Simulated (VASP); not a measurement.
# Si11N16 (a cell with a defect): single point with PBEsol

The system is Si11N16 (a cell with a defect).

```xyz
27
Lattice="7.6634 0.0000 0.0000 -3.8317 6.6367 0.0000 0.0000 0.0000 5.8523" Properties=species:S:1:pos:R:3 pbc="T T T"
Si   -1.4146    5.5007    2.2412
Si    2.2183    1.4981    0.7410
Si    4.0413    3.9045    0.7413
Si   -0.1900    2.6660    2.1591
Si    1.5838    5.0610    2.1958
Si    5.1909    1.1438    0.7324
Si   -1.4077    5.5034    5.0737
Si    4.0527    3.8874    3.6755
Si   -0.1752    2.6608    5.1265
Si    1.5858    5.0548    5.1153
Si    5.2006    1.1779    3.6686
N    -0.0214    4.4123    2.1617
N     3.8248    2.1837    0.7695
N     4.8240    4.4588    2.1787
N    -1.3860    6.4037    0.7345
N     2.4539    4.6531    0.7320
N     1.3429    2.0616    2.0463
N    -1.1253    2.2310    0.7103
N     5.2816    0.1730    2.1923
N    -0.0169    4.4072    5.1227
N     3.9761    2.2535    3.7303
N     4.8203    4.4832    5.1617
N    -1.4291    6.3499    3.6568
N     2.4557    4.6631    3.6549
N     1.3665    2.0635    5.2743
N    -0.9421    2.1208    3.6419
N     5.2814    0.1639    5.1295
```

```yaml
Program: VASP 6.6.1
Task: single point
Functional: PBEsol
Potentials_or_basis: VASP PAW PBE potentials, release 64 (Si, N)
Cutoff: 520 eV
k_mesh: 1 × 1 × 1, shifted
Occupations: fermi-dirac, width 0.01 eV
Spin: collinear spin
Starting_moments: "[0.0, 0.0, 0.0, 0.0, 0.0, 0.0, 0.0, 0.0, 0.0, 0.0, 0.0, 0.02, 0.0, 0.0, 0.0, 0.0, 0.27, 0.0, 0.0, 0.01, 0.06, 0.0, 0.05, 0.0, 0.28, 0.04, 0.0] μB"
Fixed_moment: 1 μB
Dipole_correction: no
Charge: -3
Further_INCAR_settings: ALGO = Normal; EDIFF = 1e-06; NBANDS = 85; NELECT = 127.0
```

The largest force is 0.265 eV/Å. The net moment is 1.00 μB per cell and the site moments are Si +0.00, -0.01, -0.00 (each value once); N +0.01, +0.00, -0.00, +0.28, +0.07, +0.04 (each value once) μB. The valence electrons inside the program's atomic spheres are Si 1.70, 1.74, 1.69, 1.71, 1.67, 1.68 (each value once); N 3.94, 3.97, 3.93, 3.86, 3.92, 3.91, 3.88, 3.85 (each value once).

Forces in eV/Å, atoms in the order of the input:
```
Si   0.014 -0.099  0.039
Si  -0.029  0.089  0.042
Si  -0.020 -0.071  0.009
Si  -0.049  0.133 -0.054
Si  -0.023 -0.126  0.001
Si   0.072  0.103 -0.013
Si  -0.046 -0.064  0.041
Si  -0.001  0.128 -0.064
Si   0.023  0.046 -0.003
Si   0.023 -0.115  0.030
Si   0.149 -0.088 -0.074
N   -0.033 -0.011  0.026
N    0.074  0.018 -0.065
N    0.092  0.090  0.099
N    0.038 -0.113 -0.037
N   -0.007  0.002  0.020
N    0.193 -0.050 -0.175
N   -0.125 -0.095  0.124
N   -0.049  0.086  0.026
N   -0.069  0.006  0.092
N   -0.048  0.012 -0.181
N    0.062 -0.002 -0.138
N    0.052 -0.013 -0.006
N   -0.003 -0.003  0.036
N   -0.107  0.098  0.053
N   -0.156 -0.063  0.157
N   -0.027  0.102  0.016
```

Run time: 14 min on 1 thread of Intel Xeon 8259CL (shared host), peak memory 0.65 GiB.

Caveat: the k points lie up to 0.54 Å⁻¹ apart; the cell carries a net charge on a neutralising background, which shifts energy and pressure; the PAW data sets were made with another functional, which shifts forces and pressure a little; the total moment is fixed, so each spin has its own Fermi level and the state may be an excited one.
